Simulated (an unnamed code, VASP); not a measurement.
# Mo3As in VASP and in the unnamed code

```xyz
4
Lattice="3.9612 0.0000 0.0000 -1.9806 3.4305 0.0000 0.0000 0.0000 5.4733" Properties=species:S:1:pos:R:3 pbc="T T T"
Mo    1.9806    1.1435    4.4132
Mo    1.9806    1.1435    1.0601
Mo    0.0000    2.2870    0.0000
As    1.9806    1.1435    2.7367
```

Alike in both runs: task relaxation of cell and atoms; functional PBE; k mesh 6 × 6 × 4; occupations gaussian, width 0.1 eV; no spin polarisation.

```csv
,VASP,unnamed code
version,VASP 6.6.1,unnamed code
potentials or method,"VASP PAW PBE potentials, release 64 (Mo_sv, As)","scalar-relativistic, plane waves, PAW"
plane-wave cutoff (eV),500,420
valence electrons in the cell,47,57
```

The unnamed code gave:

| Property | Result |
| --- | --- |
| gap on the k mesh at the Fermi level, each at its own relaxed structure (eV) | none |
| relaxed volume (Å³/atom) | 17.68 |
| relaxed length of the cell vector where the two differ most in proportion (Å) | 8.821 |

Problem. Which values does VASP return?

Solution. gap on the k mesh at the Fermi level, each at its own relaxed structure (eV): none; relaxed volume (Å³/atom): 17.71; relaxed length of the cell vector where the two differ most in proportion (Å): 8.623.

A gap of «none» marks a metal or a gap that the smearing closes. VASP's potentials hold 47 valence electrons a cell and the unnamed code's 57, so a difference there can come from the potentials and not from the codes.

Time and hardware:

- unnamed code: 130 s of wall time on 1 thread of an Arm Neoverse V1, started by `dft run input.yaml --threads 1 --pin off --max-ram 2560MiB --backend cpu --events-out ev --progress --plain --runs-dir out`.

Each time is that of a single run on a shared host, so it is rough. The unnamed code's time covers its whole relaxation, of 22 steps. The unnamed code was a development build. These times show the scale of the cost.
